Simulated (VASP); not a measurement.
# SnGe: single point with PBE+D3(BJ)

System: SnGe, a slab with vacuum.

```xyz
2
Lattice="4.3394 0.0000 0.0000 -2.1697 3.7580 0.0000 0.0000 0.0000 17.5180" Properties=species:S:1:pos:R:3 pbc="T T T"
Ge    0.0000    2.5054    9.1477
Sn    2.1697    1.2527    8.3703
```

```
Program             : VASP 6.6.1
Task                : single point
Functional          : PBE
Dispersion          : D3(BJ)
Potentials or basis : VASP PAW PBE potentials, release 64 (Ge_d, Sn_d)
Cutoff              : 410 eV
k mesh              : 9 × 9 × 1
Occupations         : gaussian, width 0.05 eV
Spin                : no spin polarisation
```

* Largest force: 0.004 eV/Å
* Band gap on the k mesh: 0.21 eV
* Dispersion energy per atom: -0.157 eV

Forces on the atoms (eV/Å):
```
Ge   0.000  0.000  0.004
Sn   0.000  0.000 -0.004
```

Levels at points of the mesh, in eV from the valence-band top:
```csv
k point,band 12,band 13,band 14,band 15,band 16,band 17
"(0.00, 0.00, 0.00)",-3.23,-0.17,-0.17,0.48,2.25,3.75
```

Wall time 56 s on 1 thread of Intel Xeon 8481C, on a shared host, peak memory 0.34 GiB.

Caveat: spin-orbit coupling is left out, which moves the levels of the heavy elements.
